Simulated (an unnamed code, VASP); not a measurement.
GaAs in VASP and in the unnamed code

Contents of POSCAR:

```
GaAs
1.0
   -1.8807739600      1.8807739600      3.0258508800
    1.8807739600     -1.8807739600      3.0258508800
    1.8807739600      1.8807739600     -3.0258508800
Ga As
1 1
Direct
    0.0000000000      0.0000000000      0.0000000000
    0.5000000000      0.5000000000      0.0000000000
```

Contents of INCAR.step1:

```
PREC     = Accurate       # precision mode
ENCUT    = 520            # plane-wave cutoff, eV
EDIFF    = 1E-5           # SCF threshold, eV
ISMEAR   = -1             # smearing method
SIGMA    = 0.05           # smearing width, eV
LREAL    = False          # projectors in reciprocal space
LASPH    = True           # aspherical terms in the spheres
NELM     = 80             # most SCF steps
ALGO     = Normal         # electronic algorithm
ISIF     = 2              # what is computed and relaxed
LWAVE    = True           # write WAVECAR
LCHARG   = False          # write CHGCAR
NBANDS   = 16             # bands
GGA      = PE             # functional
```

The input INCAR.step2:

```
PREC     = Accurate       # precision mode
ENCUT    = 520            # plane-wave cutoff, eV
EDIFF    = 1E-6           # SCF threshold, eV
ISMEAR   = -1             # smearing method
SIGMA    = 0.05           # smearing width, eV
LREAL    = False          # projectors in reciprocal space
LASPH    = True           # aspherical terms in the spheres
NELM     = 80             # most SCF steps
ALGO     = Normal         # electronic algorithm
ISIF     = 2              # what is computed and relaxed
LWAVE    = False          # write WAVECAR
LCHARG   = False          # write CHGCAR
GGA      = PE             # functional
LHFCALC  = True           # exact exchange
HFSCREEN = 0.2079         # screening, 1/A
PRECFOCK = Normal       
NBANDS   = 16             # bands
ISTART   = 1
```

File KPOINTS:

```
regular mesh
0
Gamma
  5 5 5
```

input

```
crystal:
  lattice:
    - [-1.88077396, 1.88077396, 3.02585088]
    - [1.88077396, -1.88077396, 3.02585088]
    - [1.88077396, 1.88077396, -3.02585088]
  atoms:
    - { symbol: Ga, position: [0.0, 0.0, 0.0] }
    - { symbol: As, position: [0.5, 0.5, 0.0] }
hamiltonian:
  xc: hse06
  pseudopotentials: { kind: paw }
kpoints:
  mp_grid: { grid: [5, 5, 5] }
  band_path:
    path:
      - [[0.0, 0.0, 0.0], [0.5, -0.5, 0.0], [0.5, -0.5, 0.1931737755], [0.3465868878, -0.3465868878, 0.3465868878], [0.0, 0.0, 0.0], [0.5, 0.5, -0.5], [0.6534131122, 0.3465868878, -0.3465868878], [0.5, 0.0, 0.0], [0.75, -0.25, -0.25], [0.8068262245, 0.1931737755, -0.5], [0.5, 0.5, -0.5]]
      - [[0.5, -0.5, 0.0], [0.75, -0.25, -0.25]]
    npoints: 4
scf:
  occupations: { method: fermi_dirac, width: 0.05 }
  n_extra_bands: 6
output:
  forces: true
  stress: true
  eigenvalues: true
  fatbands: false
```

Alike in both runs: functional HSE06; k mesh 5 × 5 × 5; occupations fermi-dirac, width 0.05 eV; no spin polarisation.

|  | VASP | unnamed code |
| --- | --- | --- |
| version | VASP 6.6.1 | unnamed code |
| potentials or method | VASP PAW PBE potentials, release 64 (Ga_d, As) | unnamed-code PAW |
| plane-wave cutoff (eV) | 520 | 420 |
| valence electrons in the cell | 18 | 28 |
| task | single point | band structure |

The unnamed code gave:

| Item | Value |
| --- | --- |
| gap on the k mesh at the Fermi level (eV) | none |
| pressure (GPa) | -5.8 |
| traceless stress, the component that is largest in VASP (GPa) | -2.54 |

Task: Estimate VASP's values.

Result: gap on the k mesh at the Fermi level (eV): none; pressure (GPa): -5.8; traceless stress, the component that is largest in VASP (GPa): -2.50.

A gap of «none» marks a metal or a gap that the smearing closes. The functional is the same, so the differences come from potentials, cutoffs and numerics. VASP's potentials hold 18 valence electrons a cell and the unnamed code's 28, so a difference there can come from the potentials and not from the codes.

The k mesh is coarse, so the values compare programs but aren't converged.

Cost of the runs:

- unnamed code: 49 s of wall time on 1 NVIDIA H100 GPU, with 2 threads of an AMD EPYC 7R13 (Zen 3).

Each time is that of a single run on a shared host, so it is rough. A run may also have computed things that aren't shown. The unnamed code was a development build.
